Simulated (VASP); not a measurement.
# LaSb (Fm-3m) in VASP: single point with LDA

Aim: the single point of LaSb with LDA.

Everything below comes from runs of VASP 6.6.1. Logs are shortened: lines on timing, memory, paths and dates and some standing lists are left out, and cuts for length are marked.

## (1) The cell of the first run

The structure is cubic, space group Fm-3m (No. 225). Conventional cell: a = 6.401 Å, b = 6.401 Å, c = 6.401 Å, α = 90.00°, β = 90.00°, γ = 90.00°. Within 4.2 Å of La (site symmetry m-3m) lie 6 Sb at 3.20 Å. Sb (site symmetry m-3m) has 6 La at 3.20 Å within 4.2 Å.

## (2) Single point, LDA

POSCAR reads:

```
LaSb
1.0
    0.0000000000      3.2004811006      3.2004811006
    3.2004811006      0.0000000000      3.2004811006
    3.2004811006      3.2004811006      0.0000000000
La Sb
1 1
Direct
    0.0000000000      0.0000000000      0.0000000000
    0.5000000000      0.5000000000      0.5000000000
```

INCAR.step1 reads:

```
SYSTEM = LaSb
PREC = Accurate ; ENCUT = 400
EDIFF = 1E-6 ; ISMEAR = 0
SIGMA = 0.1 ; LREAL = .FALSE.
LASPH = .TRUE. ; NELM = 200
ALGO = Normal ; ISIF = 2
LWAVE = .FALSE. ; LCHARG = .TRUE.
LMAXMIX = 6 ; NBANDS = 15
GGA_COMPAT = .FALSE. ; NEDOS = 2001
LORBIT = 11
```

KPOINTS.step1 reads:

```
Automatic mesh
0
G
  12 12 12
  0 0 0
```

INCAR.step2 reads:

```
SYSTEM = LaSb
PREC = Accurate ; ENCUT = 400
EDIFF = 1E-6 ; ISMEAR = -5
SIGMA = 0.1 ; LREAL = .FALSE.
LASPH = .TRUE. ; NELM = 200
ALGO = Normal ; ISIF = 2
LWAVE = .FALSE. ; LCHARG = .FALSE.
LMAXMIX = 6 ; LORBIT = 11
NEDOS = 2001 ; ICHARG = 11
GGA_COMPAT = .FALSE.
```

KPOINTS.step2 reads:

```
Automatic mesh
0
G
  18 18 18
  0 0 0
```

Potentials or basis: VASP PAW LDA potentials, release 64 (La, Sb).

Started as:

```console
$ cat potpaw_LDA.64/La/POTCAR potpaw_LDA.64/Sb/POTCAR > POTCAR
$ cp INCAR.step1 INCAR
$ cp KPOINTS.step1 KPOINTS
$ mpirun -np 1 vasp_std > vasp.out
$ cp INCAR.step2 INCAR
$ cp KPOINTS.step2 KPOINTS
$ mpirun -np 1 vasp_std > vasp.out
```

OUTCAR:

```text
SYSTEM = LaSb
   PREC = Accurate
   ENCUT = 400
   EDIFF = 1E-6
   ISMEAR = -5
   LREAL = .FALSE.
   LASPH = .TRUE.
   NELM = 200
   ISIF = 2
   LORBIT = 11
   ICHARG = 11

 ion  position               nearest neighbor table
   1  0.000  0.000  0.000-   2 3.20   2 3.20   2 3.20   2 3.20   2 3.20   2 3.20
   2  0.500  0.500  0.500-   1 3.20   1 3.20   1 3.20   1 3.20   1 3.20   1 3.20

  LATTYP: Found a face centered cubic cell.
 ALAT       =     6.4009622012

  Lattice vectors:

 A1 = (   0.0000000000,   3.2004811006,   3.2004811006)
 A2 = (   3.2004811006,   0.0000000000,   3.2004811006)
 A3 = (   3.2004811006,   3.2004811006,   0.0000000000)

Analysis of symmetry for initial positions (statically):
=====================================================================
 Subroutine PRICEL returns:
 Original cell was already a primitive cell.

 Routine SETGRP: Setting up the symmetry group for a
 face centered cubic supercell.

 Subroutine GETGRP returns: Found 48 space group operations
 (whereof 48 operations were pure point group operations)
 out of a pool of 48 trial point group operations.

The static configuration has the point symmetry O_h .

Analysis of symmetry for dynamics (positions and initial velocities):
=====================================================================
 Subroutine PRICEL returns:
 Original cell was already a primitive cell.

 Routine SETGRP: Setting up the symmetry group for a
 face centered cubic supercell.

 Subroutine GETGRP returns: Found 48 space group operations
 (whereof 48 operations were pure point group operations)
 out of a pool of 48 trial point group operations.

The dynamic configuration has the point symmetry O_h .

 Subroutine INISYM returns: Found 48 space group operations
 (whereof 48 operations are pure point group operations),
 and found     1 'primitive' translations

----------------------------------------------------------------------------------------

                                     Primitive cell

  volume of cell :      65.5656

  direct lattice vectors                    reciprocal lattice vectors
     0.000000000  3.200481101  3.200481101    -0.156226512  0.156226512  0.156226512
     3.200481101  0.000000000  3.200481101     0.156226512 -0.156226512  0.156226512
     3.200481101  3.200481101  0.000000000     0.156226512  0.156226512 -0.156226512

  length of vectors
     4.526163779  4.526163779  4.526163779     0.270592257  0.270592257  0.270592257

  position of ions in fractional coordinates (direct lattice)
     0.000000000  0.000000000  0.000000000
     0.500000000  0.500000000  0.500000000

  ion indices of the primitive-cell ions
   primitive index   ion index
                 1           1
                 2           2

----------------------------------------------------------------------------------------

 KPOINTS: Automatic mesh

Automatic generation of k-mesh.
 Grid dimensions read from file:
 generate k-points for:   18   18   18

 Generating k-lattice:

  Cartesian coordinates                     Fractional coordinates (reciprocal lattice)
    -0.008679251  0.008679251  0.008679251     0.055555556  0.000000000  0.000000000
     0.008679251 -0.008679251  0.008679251     0.000000000  0.055555556  0.000000000
     0.008679251  0.008679251 -0.008679251     0.000000000  0.000000000  0.055555556

  Length of vectors
     0.015032903  0.015032903  0.015032903

  Shift w.r.t. Gamma in fractional coordinates (k-lattice)
     0.000000000  0.000000000  0.000000000

 TETIRR: Found    806 inequivalent tetrahedra from    34992

 Subroutine IBZKPT returns following result:
 ===========================================

 Found    195 irreducible k-points:

 Following reciprocal coordinates:
            Coordinates               Weight
  0.000000  0.000000  0.000000      1.000000
  0.055556  0.000000  0.000000      8.000000
  0.111111  0.000000  0.000000      8.000000
  0.166667  0.000000  0.000000      8.000000
  0.222222  0.000000  0.000000      8.000000
  0.277778  0.000000  0.000000      8.000000
[... 16 lines left out ...]
 -0.277778  0.055556  0.000000     24.000000
 -0.222222  0.055556  0.000000     24.000000
 [... further k-points ...]
   k-points           NKPTS =    195   k-points in BZ     NKDIM =    195   number of bands    NBANDS=     12
   number of dos      NEDOS =   2001   number of ions     NIONS =      2
   total plane-waves  NPLWV =  27000
   dimension x,y,z NGX =    30 NGY =   30 NGZ =   30
   dimension x,y,z NGXF=    60 NGYF=   60 NGZF=   60
   ions per type =               1   1
   NGX,Y,Z   is equivalent  to a cutoff of  11.02, 11.02, 11.02 a.u.
   NGXF,Y,Z  is equivalent  to a cutoff of  22.04, 22.04, 22.04 a.u.
 SYSTEM =  LaSb
   PREC   = accura    normal or accurate (medium, high low for compatibility)
   ISTART =      0    job   : 0-new  1-cont  2-samecut
   ICHARG =     11    charge: 1-file 2-atom 10-const
   ISPIN  =      1    spin polarized calculation?
   LNONCOLLINEAR =      F non collinear calculations
   LSORBIT =      F    spin-orbit coupling
   LASPH  =      T    aspherical Exc in radial PAW
   ENCUT  =  400.0 eV  29.40 Ry    5.42 a.u.   7.38  7.38  7.38*2*pi/ulx,y,z
   NELM   =    200;   NELMIN=  2; NELMDL=  0     # of ELM steps
   EDIFF  = 0.1E-05   stopping-criterion for ELM
   LREAL  =      F    real-space projection
   EDIFFG = 0.1E-04   stopping-criterion for IOM
   NSW    =      0    number of steps for IOM
   IBRION =     -1    ionic relax: 0-MD 1-quasi-New 2-CG
   NFREE  =      0    steps in history (QN), initial steepest desc. (CG)
   ISIF   =      2    stress and relaxation
   ISYM   =      2    0-nonsym 1-usesym 2-fastsym
   POTIM  = 0.5000    time-step for ionic-motion
   TEBEG  =    0.0;   TEEND  =   0.0 temperature during run
   PSTRESS=    0.0 pullay stress
   NELECT =      16.0000    total number of electrons
   NUPDOWN=      -1.0000    fix difference up-down
   EMIN   =  10.00;   EMAX   =-10.00  energy-range for DOS
   EFERMI =   0.00;   METHOD = LEGACY
   ISMEAR =    -5;   SIGMA  =   0.10  broadening in eV -4-tet -1-fermi 0-gaus
   EFERMI_NEDOS =   21; number of points for ismear=-14 and -15
   IALGO  =     38    algorithm
   IMIX   =      4    mixing-type and parameters
     AMIX     =   0.40;   BMIX     =  1.00
     AMIX_MAG =   1.60;   BMIX_MAG =  1.00
  volume/ion in A,a.u.               =      32.78       221.23
  Fermi-wavevector in a.u.,A,eV,Ry     =   1.023033  1.933252 14.239805  1.046596
  Thomas-Fermi vector in A             =   2.156744
   LORBIT       =     11    0 simple, 1 ext, 2 COOP (PROOUT), +10 PAW based schemes
   GGA     = CA    functional components
   LHFCALC =     F    Hartree Fock is set to
   AEXX    =    0.0000 exact exchange contribution
   IVDW    =     0    specifies the selected vdW correction
   LEPSILON=     F    determine dielectric tensor
   LRPA    =     F    only Hartree local field effects (RPA)
 non-spin polarized calculation
 Fermi weights with tetrahedron method with Bloechl corrections
  energy-cutoff  :      400.00
  volume of cell :       65.57
 maximum number of plane-waves:      1243
 NGX is ok and might be reduce to    30

 number of electron      16.0000002 magnetization

 Free energy of the ion-electron system (eV)
  ---------------------------------------------------
  ext. energy  EPLUGINS =         0.00000000
  ---------------------------------------------------
  free energy    TOTEN  =       -12.91053553 eV

  energy without entropy =      -12.91053553  energy(sigma->0) =      -12.91053553

 E-fermi :   6.9360     XC(G=0):  -9.7815

 val. band max:        6.9584671620   @ k =  -0.0556   0.0556   0.0000
 cond. band min:       6.8489720190   @ k =   0.3333   0.3333   0.0000
 fundamental gap:     -0.1094951430
 Fermi energy:         6.9360100812

 k-point     1 :       0.0000    0.0000    0.0000
  band No.  band energies     occupation
      1     -25.3275      2.00000
      2      -8.9948      2.00000
      3      -8.9948      2.00000
      4      -8.9948      2.00000
      5      -2.1364      2.00000
      6       7.1442     -0.75468
      7       7.1442      0.00000
      8       7.1442      0.00000
      9       8.1766      0.00000
     10       8.1766      0.00000
     11       8.1767      0.00000
     12       8.8542      0.00000

 k-point     2 :       0.0556    0.0000    0.0000
  band No.  band energies     occupation
      1     -25.3268      2.00000
      2      -9.0087      2.00000
      3      -8.9953      2.00000
      4      -8.9953      2.00000
      5      -2.0987      2.00000
      6       6.9442      1.67825
      7       7.0191      0.46790
      8       7.0191      0.08791
      9       8.1999      0.00000
     10       8.2200      0.00000
     11       8.2201      0.00000
     12       8.8958      0.00000

 k-point     3 :       0.1111    0.0000    0.0000
  band No.  band energies     occupation
      1     -25.3248      2.00000
      2      -9.0483      2.00000
      3      -8.9965      2.00000
      4      -8.9965      2.00000
      5      -1.9890      2.00000
      6       6.4777      2.00006
      7       6.7283      2.03495
      8       6.7283      2.22196
      9       8.2255      0.00000
     10       8.3262      0.00000
     11       8.3262      0.00000
     12       8.9935      0.00000
[... 286 lines left out ...]
 k-point    23 :      -0.2778    0.0556    0.0000
  band No.  band energies     occupation
      1     -25.3119      2.00000
      2      -9.2716      2.00000
      3      -9.0193      2.00000
      4      -8.9977      2.00000
      5      -1.2623      2.00000
      6       4.5968      2.00000
      7       5.6018      2.00000
      8       5.7907      2.00000
      9       8.3999      0.00000
     10       8.7463      0.00000
     11       8.8961      0.00000
     12       9.1818      0.00000

 k-point    24 :      -0.2222    0.0556    0.0000
  band No.  band energies     occupation
      1     -25.3159      2.00000
      2      -9.2025      2.00000
      3      -9.0166      2.00000
      4      -8.9948      2.00000
      5      -1.5027      2.00000
      6       5.0875      2.00000
      7       5.8482      2.00000
      8       6.0762      2.00000
      9       8.3120      0.00000
     10       8.5968      0.00000
     11       8.8064      0.00000
     12       9.1493      0.00000

 [... further k-points ...]
[... 5 lines left out ...]
  --------------------------------------------------------------------------------------
  -------------------------------------------------------------------------------------
  Total        0.0407860      0.0407860      0.0407860      0.0000000     -0.0000000      0.0000000
  in kB        0.9966572      0.9966572      0.9966572      0.0000000     -0.0000000      0.0000000
  external PRESSURE =       0.9966572 kB  Pullay stress =       0.0000000 kB

 VOLUME and BASIS-vectors are now :
 -----------------------------------------------------------------------------
  energy-cutoff  :      400.00
  volume of cell :       65.57
      direct lattice vectors                 reciprocal lattice vectors
     0.000000000  3.200481101  3.200481101    -0.156226512  0.156226512  0.156226512
     3.200481101  0.000000000  3.200481101     0.156226512 -0.156226512  0.156226512
     3.200481101  3.200481101  0.000000000     0.156226512  0.156226512 -0.156226512

 POSITION                                       TOTAL-FORCE (eV/Angst)
 -----------------------------------------------------------------------------------
      0.00000      0.00000      0.00000        -0.000000     -0.000000      0.000000
      3.20048      3.20048      3.20048         0.000000      0.000000     -0.000000
 -----------------------------------------------------------------------------------
    total drift:                               -0.000000      0.000000      0.000000

  FREE ENERGIE OF THE ION-ELECTRON SYSTEM (eV)
  ---------------------------------------------------
  free  energy   TOTEN  =       -12.9105355331 eV

  energy  without entropy=      -12.9105355331  energy(sigma->0) =      -12.91053553

 total charge

# of ion       s       p       d       f       tot
--------------------------------------------------
    1        2.031   5.641   0.723   0.133   8.528
    2        1.139   1.443   0.012   0.000   2.594
--------------------------------------------------
tot          3.170   7.084   0.734   0.133  11.122
```

Run time: 69 s. Hardware: 1 thread of Intel Xeon 8481C, shared host; peak memory 0.28 GiB.

What came out:

| Quantity | Value |
| --- | --- |
| Valence electrons inside the program's atomic spheres | La 8.53; Sb 2.59 |

Caveat: spin-orbit coupling is left out, which moves the levels of the heavy elements.
